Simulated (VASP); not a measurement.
Write the native input for VASP 6.6.1 that does the following.

- Task: single point
- Functional: r2SCAN
- Potentials or basis: VASP PAW PBE potentials, release 64 (Lu, K_sv, B, O)
- Cutoff: 520 eV
- k mesh: 4 × 4 × 3
- Occupations: methfessel-paxton, width 0.2695 eV
- Spin: no spin polarisation
- Dipole correction: no
- Further INCAR settings: ALGO = Normal; EDIFF = 1e-06; NBANDS = 54

K2LuB2O6:

```xyz
11
Lattice="2.9205 4.8903 -0.0283 -2.6853 4.7545 0.0635 -0.1798 -3.1925 6.1865" Properties=species:S:1:pos:R:3 pbc="T T T"
Lu    2.6475    1.7622    5.9994
K    -0.1398   -0.0204    3.8506
K     0.1422    6.4815    2.4034
B     0.1495    3.2906    1.3231
B     0.0402    2.9903    4.7797
O    -0.0168    1.8494    1.3379
O     1.4312    4.0222    1.2651
O    -1.1612    3.9141    1.3520
O    -1.1039    2.6929    4.7920
O    -0.1083    4.6565    4.8997
O     1.3106    2.4598    4.6978
```

The input as run:

POSCAR

```
K2LuB2O6
1.0
    2.9205433300      4.8903132500     -0.0282625000
   -2.6852773700      4.7544820200      0.0634522200
   -0.1797960200     -3.1924750900      6.1865168100
Lu K B O
1 2 2 6
Direct
    0.9809410000      0.0157440000      0.9740780000
    0.1900830000      0.2172210000      0.6210640000
    0.8032170000      0.7949230000      0.3840010000
    0.4272450000      0.3948400000      0.2117640000
    0.5727860000      0.5564870000      0.7695050000
    0.2557510000      0.2700490000      0.2146560000
    0.7232820000      0.2399210000      0.2053430000
    0.2588410000      0.6997250000      0.2125450000
    0.3416070000      0.7311500000      0.7686450000
    0.7185060000      0.7690650000      0.7873980000
    0.7403050000      0.2662220000      0.7600050000
```

INCAR.step1

```
ALGO     = Normal         # electronic algorithm
EDIFF    = 1E-4           # SCF threshold, eV
ENCUT    = 520            # plane-wave cutoff, eV
GGA      = PE             # functional
ISMEAR   = 1              # smearing method
LASPH    = T              # aspherical terms in the spheres
LCHARG   = F              # write CHGCAR
LREAL    = F              # projectors in reciprocal space
LWAVE    = T              # write WAVECAR
NBANDS   = 54             # bands
NELM     = 100            # most SCF steps
PREC     = Accurate       # precision mode
SIGMA    = 0.2695         # smearing width, eV
```

INCAR.step2

```
ALGO     = Normal         # electronic algorithm
EDIFF    = 1E-6           # SCF threshold, eV
ENCUT    = 520            # plane-wave cutoff, eV
ISIF     = 2              # what is computed and relaxed
ISMEAR   = 1              # smearing method
ISTART   = 1            
LASPH    = T              # aspherical terms in the spheres
LCHARG   = F              # write CHGCAR
LMIXTAU  = T            
LREAL    = F              # projectors in reciprocal space
LWAVE    = F              # write WAVECAR
METAGGA  = R2SCAN         # meta-GGA
NBANDS   = 54             # bands
NELM     = 100            # most SCF steps
PREC     = Accurate       # precision mode
SIGMA    = 0.2695         # smearing width, eV
```

KPOINTS

```
k-points
0
Gamma
  4 4 3
```

Potentials or basis: VASP PAW PBE potentials, release 64 (Lu, K_sv, B, O).

Run with:

```bash
$ cat potpaw_PBE.64/Lu/POTCAR potpaw_PBE.64/K_sv/POTCAR potpaw_PBE.64/B/POTCAR potpaw_PBE.64/O/POTCAR > POTCAR
$ cp INCAR.step1 INCAR
$ mpirun -np 1 vasp_std > vasp.out
$ cp INCAR.step2 INCAR
$ mpirun -np 1 vasp_std > vasp.out
```

It gave:

```yaml
Pressure: -4.9 GPa
Largest_force: 11.026 eV/Å
Band_gap_on_the_k_mesh: zero (an odd number of electrons rules out a gap without spin polarisation)
```

Caveat: the stress differs along the axes, from -11 to -2 GPa; the PAW data sets were made with another functional, which shifts forces and pressure a little; spin-orbit coupling is left out, which moves the levels of the heavy elements; an odd number of electrons without spin polarisation forces a metal; a magnetic or distorted state may lie lower.

Wall time 14 min on 1 thread of Intel(R) Xeon(R) Platinum 8488C (Sapphire Rapids), with other jobs on the host, peak memory 0.46 GiB.
